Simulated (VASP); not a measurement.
# Ta5AlB2 (P6/mmm) in VASP: notebook, part 2 of 2

VASP 6.6.1. Earlier steps stand in the parts before.

## (3) Single point, PBE

This run uses another cell than the first one, of 17.01 Å³/atom.

Input file INCAR:

```
PREC = Accurate
ENCUT = 500
EDIFF = 1E-6
ISMEAR = 0
SIGMA = 0.2
LREAL = F
LASPH = T
NELM = 120
ALGO = Normal
ISIF = 2
LWAVE = F
LCHARG = F
GGA = PE
NBANDS = 42
GGA_COMPAT = F
```

Input file KPOINTS:

```
Automatic mesh
0
Gamma
  4 4 3
```

Input file POSCAR:

```
Ta5AlB2
1.0
    5.3972020043      0.0000000000      0.0000000000
   -2.6986010021      4.6741140451      0.0000000000
    0.0000000000      0.0000000000      5.3929054507
Ta Al B
5 1 2
Direct
    0.5000000000      0.0000000000      0.0000000000
    0.0000000000      0.5000000000      0.0000000000
    0.5000000000      0.5000000000      0.0000000000
    0.3333333333      0.6666666667      0.5000000000
    0.6666666667      0.3333333333      0.5000000000
    0.0000000000      0.0000000000      0.0000000000
    0.0000000000      0.0000000000      0.3570574243
    0.0000000000      0.0000000000      0.6429425757
```

Potentials or basis: VASP PAW PBE potentials, release 64 (Ta_pv, Al, B).

Command:

```console
$ cat potpaw_PBE.64/Ta_pv/POTCAR potpaw_PBE.64/Al/POTCAR potpaw_PBE.64/B/POTCAR > POTCAR
$ mpirun -np 1 vasp_std > vasp.out
```

OUTCAR:

```text
PREC = Accurate
   ENCUT = 500
   EDIFF = 1E-6
   ISMEAR = 0
   LREAL = F
   LASPH = T
   NELM = 120
   ISIF = 2
   GGA = PE

 ion  position               nearest neighbor table
   1  0.500  0.000  0.000-   3 2.70   3 2.70   6 2.70   6 2.70   2 2.70   2 2.70   5 3.11   5 3.11
                             4 3.11   4 3.11
   2  0.000  0.500  0.000-   6 2.70   6 2.70   3 2.70   3 2.70   1 2.70   1 2.70   5 3.11   5 3.11
                             4 3.11   4 3.11
   3  0.500  0.500  0.000-   1 2.70   1 2.70   2 2.70   2 2.70   6 2.70   6 2.70   5 3.11   5 3.11
                             4 3.11   4 3.11
   4  0.333  0.667  0.500-   1 3.11   1 3.11   2 3.11   2 3.11   3 3.11   3 3.11   5 3.12   5 3.12
                             5 3.12
   5  0.667  0.333  0.500-   1 3.11   1 3.11   2 3.11   2 3.11   3 3.11   3 3.11   4 3.12   4 3.12
                             4 3.12
   6  0.000  0.000  0.000-   7 1.93   8 1.93   2 2.70   2 2.70   1 2.70   1 2.70   3 2.70   3 2.70

   7  0.000  0.000  0.357-   8 1.54   6 1.93
   8  0.000  0.000  0.643-   7 1.54   6 1.93

  LATTYP: Found a hexagonal cell.
 ALAT       =     5.3972020043
 C/A-ratio  =     0.9992039294

  Lattice vectors:

 A1 = (   5.3972020043,   0.0000000000,   0.0000000000)
 A2 = (  -2.6986010021,   4.6741140451,   0.0000000000)
 A3 = (   0.0000000000,   0.0000000000,   5.3929054507)

Analysis of symmetry for initial positions (statically):
=====================================================================
 Subroutine PRICEL returns:
 Original cell was already a primitive cell.

 Routine SETGRP: Setting up the symmetry group for a
 hexagonal supercell.

 Subroutine GETGRP returns: Found 24 space group operations
 (whereof 24 operations were pure point group operations)
 out of a pool of 24 trial point group operations.

The static configuration has the point symmetry D_6h.

Analysis of symmetry for dynamics (positions and initial velocities):
=====================================================================
 Subroutine PRICEL returns:
 Original cell was already a primitive cell.

 Routine SETGRP: Setting up the symmetry group for a
 hexagonal supercell.

 Subroutine GETGRP returns: Found 24 space group operations
 (whereof 24 operations were pure point group operations)
 out of a pool of 24 trial point group operations.

The dynamic configuration has the point symmetry D_6h.

 Subroutine INISYM returns: Found 24 space group operations
 (whereof 24 operations are pure point group operations),
 and found     1 'primitive' translations

----------------------------------------------------------------------------------------

                                     Primitive cell

  volume of cell :     136.0476

  direct lattice vectors                    reciprocal lattice vectors
     5.397202004  0.000000000  0.000000000     0.185281188  0.106972144  0.000000000
    -2.698601002  4.674114045  0.000000000     0.000000000  0.213944288  0.000000000
     0.000000000  0.000000000  5.392905451     0.000000000  0.000000000  0.185428803

  length of vectors
     5.397202004  5.397202004  5.392905451     0.213944288  0.213944288  0.185428803

  position of ions in fractional coordinates (direct lattice)
[... 52 lines left out ...]
  0.000000  0.000000  0.333333      2.000000
  0.250000  0.000000  0.333333     12.000000
  0.500000  0.000000  0.333333      6.000000
  0.250000  0.250000  0.333333     12.000000
   k-points           NKPTS =      8   k-points in BZ     NKDIM =      8   number of bands    NBANDS=     42
   number of dos      NEDOS =    301   number of ions     NIONS =      8
   total plane-waves  NPLWV =  64000
   dimension x,y,z NGX =    40 NGY =   40 NGZ =   40
   dimension x,y,z NGXF=    80 NGYF=   80 NGZF=   80
   ions per type =               5   1   2
   NGX,Y,Z   is equivalent  to a cutoff of  12.32, 12.32, 12.33 a.u.
   NGXF,Y,Z  is equivalent  to a cutoff of  24.64, 24.64, 24.66 a.u.
 SYSTEM =  unknown system
   PREC   = accura    normal or accurate (medium, high low for compatibility)
   ISTART =      0    job   : 0-new  1-cont  2-samecut
   ICHARG =      2    charge: 1-file 2-atom 10-const
   ISPIN  =      1    spin polarized calculation?
   LNONCOLLINEAR =      F non collinear calculations
   LSORBIT =      F    spin-orbit coupling
   LASPH  =      T    aspherical Exc in radial PAW
   ENCUT  =  500.0 eV  36.75 Ry    6.06 a.u.   9.84  9.84  9.83*2*pi/ulx,y,z
   NELM   =    120;   NELMIN=  2; NELMDL= -5     # of ELM steps
   EDIFF  = 0.1E-05   stopping-criterion for ELM
   LREAL  =      F    real-space projection
   EDIFFG = 0.1E-04   stopping-criterion for IOM
   NSW    =      0    number of steps for IOM
   IBRION =     -1    ionic relax: 0-MD 1-quasi-New 2-CG
   NFREE  =      0    steps in history (QN), initial steepest desc. (CG)
   ISIF   =      2    stress and relaxation
   ISYM   =      2    0-nonsym 1-usesym 2-fastsym
   POTIM  = 0.5000    time-step for ionic-motion
   TEBEG  =    0.0;   TEEND  =   0.0 temperature during run
   PSTRESS=    0.0 pullay stress
   NELECT =      64.0000    total number of electrons
   NUPDOWN=      -1.0000    fix difference up-down
   EMIN   =  10.00;   EMAX   =-10.00  energy-range for DOS
   EFERMI =   0.00;   METHOD = LEGACY
   ISMEAR =     0;   SIGMA  =   0.20  broadening in eV -4-tet -1-fermi 0-gaus
   EFERMI_NEDOS =   21; number of points for ismear=-14 and -15
   IALGO  =     38    algorithm
   IMIX   =      4    mixing-type and parameters
     AMIX     =   0.40;   BMIX     =  1.00
     AMIX_MAG =   1.60;   BMIX_MAG =  1.00
  volume/ion in A,a.u.               =      17.01       114.76
  Fermi-wavevector in a.u.,A,eV,Ry     =   1.273223  2.406043 22.056370  1.621097
  Thomas-Fermi vector in A             =   2.406058
   LORBIT       =      0    0 simple, 1 ext, 2 COOP (PROOUT), +10 PAW based schemes
   GGA     = PE    functional components
   LHFCALC =     F    Hartree Fock is set to
   AEXX    =    0.0000 exact exchange contribution
   IVDW    =     0    specifies the selected vdW correction
   LEPSILON=     F    determine dielectric tensor
   LRPA    =     F    only Hartree local field effects (RPA)
 non-spin polarized calculation
 Gauss-broadening in eV      SIGMA  =   0.20
  energy-cutoff  :      500.00
  volume of cell :      136.05
 maximum number of plane-waves:      3468
 NGX is ok and might be reduce to    40

 number of electron      64.0000005 magnetization

 Free energy of the ion-electron system (eV)
  ---------------------------------------------------
  ext. energy  EPLUGINS =         0.00000000
  ---------------------------------------------------
  free energy    TOTEN  =       -68.48951470 eV

  energy without entropy =      -68.27595275  energy(sigma->0) =      -68.38273373

 E-fermi :   5.0223     XC(G=0): -11.5702

 val. band max:        4.9935782589   @ k =   0.5000   0.0000   0.3333
 cond. band min:       5.0676555233   @ k =   0.2500   0.2500   0.0000
 fundamental gap:      0.0740772644
 Fermi energy:         5.0222720524

 k-point     1 :       0.0000    0.0000    0.0000
  band No.  band energies     occupation
      1     -29.8122      2.00000
      2     -29.5261      2.00000
      3     -29.4699      2.00000
      4     -29.4699      2.00000
      5     -29.3945      2.00000
      6     -29.3945      2.00000
[... 349 lines left out ...]
     41       8.1594      0.00000
     42       8.4124      0.00000

------------------------ aborting loop because EDIFF is reached ----------------------------------------

  FORCE on cell =-STRESS in cart. coord.  units (eV):
  Direction    XX          YY          ZZ          XY          YZ          ZX
  --------------------------------------------------------------------------------------
  -------------------------------------------------------------------------------------
  Total        0.0657976      0.0657976     -0.0123875      0.0000000      0.0000000      0.0000000
  in kB        0.7748719      0.7748719     -0.1458824      0.0000000      0.0000000      0.0000000
  external PRESSURE =       0.4679538 kB  Pullay stress =       0.0000000 kB

 VOLUME and BASIS-vectors are now :
 -----------------------------------------------------------------------------
  energy-cutoff  :      500.00
  volume of cell :      136.05
      direct lattice vectors                 reciprocal lattice vectors
     5.397202004  0.000000000  0.000000000     0.185281188  0.106972144  0.000000000
    -2.698601002  4.674114045  0.000000000     0.000000000  0.213944288  0.000000000
     0.000000000  0.000000000  5.392905451     0.000000000  0.000000000  0.185428803

 POSITION                                       TOTAL-FORCE (eV/Angst)
 -----------------------------------------------------------------------------------
      2.69860      0.00000      0.00000        -0.000000      0.000000      0.000000
     -1.34930      2.33706      0.00000        -0.000000      0.000000      0.000000
      1.34930      2.33706      0.00000        -0.000000      0.000000      0.000000
     -0.00000      3.11608      2.69645        -0.000000     -0.000000      0.000000
      2.69860      1.55804      2.69645         0.000000      0.000000      0.000000
      0.00000      0.00000      0.00000        -0.000000      0.000000      0.000000
      0.00000      0.00000      1.92558        -0.000000      0.000000      0.004649
      0.00000      0.00000      3.46733        -0.000000     -0.000000     -0.004649
 -----------------------------------------------------------------------------------
    total drift:                               -0.000000      0.000000     -0.000000

  FREE ENERGIE OF THE ION-ELECTRON SYSTEM (eV)
  ---------------------------------------------------
  free  energy   TOTEN  =       -68.4895147034 eV

  energy  without entropy=      -68.2759527480  energy(sigma->0) =      -68.38273373
```

Run time: 60 s. Hardware: 1 thread of Intel Xeon 8481C, shared host; peak memory 0.25 GiB.

What came out:

| Property | Result |
| --- | --- |
| Free energy | -68.4895 eV |
| Pressure | 0.0 GPa |
| Largest force | 0.005 eV/Å |
| Band gap on the k mesh | zero (bands 32 and 33 overlap by 0.20 eV) |

Forces on the atoms (eV/Å):
```
Ta   0.000  0.000  0.000
Ta   0.000  0.000  0.000
Ta   0.000  0.000  0.000
Ta   0.000  0.000  0.000
Ta   0.000  0.000  0.000
Al   0.000  0.000  0.000
B    0.000  0.000  0.005
B    0.000  0.000 -0.005
```

Stress tensor (GPa, compression positive):
```
 0.08  0.00  0.00
 0.00  0.08  0.00
 0.00  0.00 -0.01
```

Caveat: the k points lie up to 0.39 Å⁻¹ apart; spin-orbit coupling is left out, which moves the levels of the heavy elements.

## (4) Single point, PBE

This run uses another cell than the first one, of 17.23 Å³/atom.

Input file INCAR:

```
PREC     = Accurate       # precision mode
ENCUT    = 500            # plane-wave cutoff, eV
EDIFF    = 1E-6           # SCF threshold, eV
ISMEAR   = 0              # smearing method
SIGMA    = 0.2            # smearing width, eV
LREAL    = F              # projectors in reciprocal space
LASPH    = T              # aspherical terms in the spheres
NELM     = 120            # most SCF steps
ALGO     = Normal         # electronic algorithm
ISIF     = 2              # what is computed and relaxed
LWAVE    = F              # write WAVECAR
LCHARG   = F              # write CHGCAR
GGA      = PE             # functional
NBANDS   = 42             # bands
GGA_COMPAT= F
```

KPOINTS is that of step 3.

Input file POSCAR:

```
Ta5AlB2
1.0
    4.3900415228      0.0000000000      0.0000000000
   -2.1950207614      3.8018874824      0.0000000000
    0.0000000000      0.0000000000      8.2585439966
Ta Al B
5 1 2
Direct
    0.3333333333      0.6666666667      0.7182417152
    0.6666666667      0.3333333333      0.7182417152
    0.6666666667      0.3333333333      0.2817582848
    0.3333333333      0.6666666667      0.2817582848
    0.0000000000      0.0000000000      0.0000000000
    0.0000000000      0.0000000000      0.5000000000
    0.0000000000      0.0000000000      0.7428363504
    0.0000000000      0.0000000000      0.2571636496
```

Potentials or basis: VASP PAW PBE potentials, release 64 (Ta_pv, Al, B).

Command:

```console
$ cat potpaw_PBE.64/Ta_pv/POTCAR potpaw_PBE.64/Al/POTCAR potpaw_PBE.64/B/POTCAR > POTCAR
$ mpirun -np 1 vasp_std > vasp.out
```

OUTCAR:

```text
PREC = Accurate
   ENCUT = 500
   EDIFF = 1E-6
   ISMEAR = 0
   LREAL = F
   LASPH = T
   NELM = 120
   ISIF = 2
   GGA = PE

 ion  position               nearest neighbor table
   1  0.333  0.667  0.718-   2 2.53   2 2.53   2 2.53   7 2.54   7 2.54   7 2.54   6 3.11   6 3.11
                             6 3.11   5 3.44   5 3.44   5 3.44   4 3.60
   2  0.667  0.333  0.718-   1 2.53   1 2.53   1 2.53   7 2.54   7 2.54   7 2.54   6 3.11   6 3.11
                             6 3.11   5 3.44   5 3.44   5 3.44   3 3.60
   3  0.667  0.333  0.282-   4 2.53   4 2.53   4 2.53   8 2.54   8 2.54   8 2.54   6 3.11   6 3.11
                             6 3.11   5 3.44   5 3.44   5 3.44   2 3.60
[... 564 lines left out ...]
  external PRESSURE =      -0.2542568 kB  Pullay stress =       0.0000000 kB

 VOLUME and BASIS-vectors are now :
 -----------------------------------------------------------------------------
  energy-cutoff  :      500.00
  volume of cell :      137.84
      direct lattice vectors                 reciprocal lattice vectors
     4.390041523  0.000000000  0.000000000     0.227788278  0.131513624  0.000000000
    -2.195020761  3.801887482  0.000000000     0.000000000  0.263027248  0.000000000
     0.000000000  0.000000000  8.258543997     0.000000000  0.000000000  0.121086719

 POSITION                                       TOTAL-FORCE (eV/Angst)
 -----------------------------------------------------------------------------------
     -0.00000      2.53459      5.93163        -0.000000     -0.000000      0.013712
      2.19502      1.26730      5.93163         0.000000      0.000000      0.013712
      2.19502      1.26730      2.32691        -0.000000      0.000000     -0.013712
     -0.00000      2.53459      2.32691        -0.000000     -0.000000     -0.013712
      0.00000      0.00000      0.00000         0.000000     -0.000000      0.000000
      0.00000      0.00000      4.12927         0.000000     -0.000000      0.000000
      0.00000      0.00000      6.13475        -0.000000     -0.000000      0.021732
      0.00000      0.00000      2.12380         0.000000      0.000000     -0.021732
 -----------------------------------------------------------------------------------
    total drift:                               -0.000000      0.000000     -0.000000

  FREE ENERGIE OF THE ION-ELECTRON SYSTEM (eV)
  ---------------------------------------------------
  free  energy   TOTEN  =       -70.2332651881 eV

  energy  without entropy=      -70.1089269868  energy(sigma->0) =      -70.17109609
```

stdout:

```text
POSCAR found type information on POSCAR TaAlB
 POSCAR found :  3 types and       8 ions
 scaLAPACK will be used
 LDA part: xc-table for (Slater+PW92), standard interpolation
 POSCAR, INCAR and KPOINTS ok, starting setup
 FFT: planning ... GRIDC
 FFT: planning ... GRID_SOFT
 FFT: planning ... GRID
 WAVECAR not read
 entering main loop
```

Wall time 94 s (1 thread of Intel Xeon 8481C, shared host); peak memory 0.25 GiB.

What came out:

| Property | Result |
| --- | --- |
| Free energy | -70.2333 eV |
| Pressure | 0.0 GPa |
| Largest force | 0.022 eV/Å |
| Band gap on the k mesh | zero (bands 32 and 33 overlap by 1.01 eV) |

Forces on the atoms (eV/Å):
```
Ta   0.000  0.000  0.014
Ta   0.000  0.000  0.014
Ta   0.000  0.000 -0.014
Ta   0.000  0.000 -0.014
Ta   0.000  0.000  0.000
Al   0.000  0.000  0.000
B    0.000  0.000  0.022
B    0.000  0.000 -0.022
```

Caveat: the k points lie up to 0.41 Å⁻¹ apart, too coarse for converged energies and pressures of a metal; spin-orbit coupling is left out, which moves the levels of the heavy elements.

## (5) Summary

```tsv
cell	gap on the mesh (eV)	pressure (GPa)	largest force (eV/Å)
a = 4.565, b = 4.565, c = 7.111 Å, angles 90.0, 90.0, 120.0°, 8 atoms, atomic positions A	none	0.3	0.07
a = 5.397, b = 5.397, c = 5.393 Å, angles 90.0, 90.0, 120.0°, 8 atoms, atomic positions B	none	0.0	-
a = 4.390, b = 4.390, c = 8.259 Å, angles 90.0, 90.0, 120.0°, 8 atoms, atomic positions C	none	0.0	0.02
```

Alike in all rows: task single point; level PBE; potentials or basis VASP PAW PBE potentials, release 64 (Ta_pv, Al, B); no spin polarisation; k mesh 4 × 4 × 3; cutoff (eV) 500; smearing gaussian 0.2 eV.

Caveats: all runs use coarse meshes; spin-orbit coupling is left out, which moves the levels of the heavy elements.

Absolute energies hang on the potentials; compare differences alone.

The gap in the log of VASP goes by the Fermi energy; the results here count the filled bands.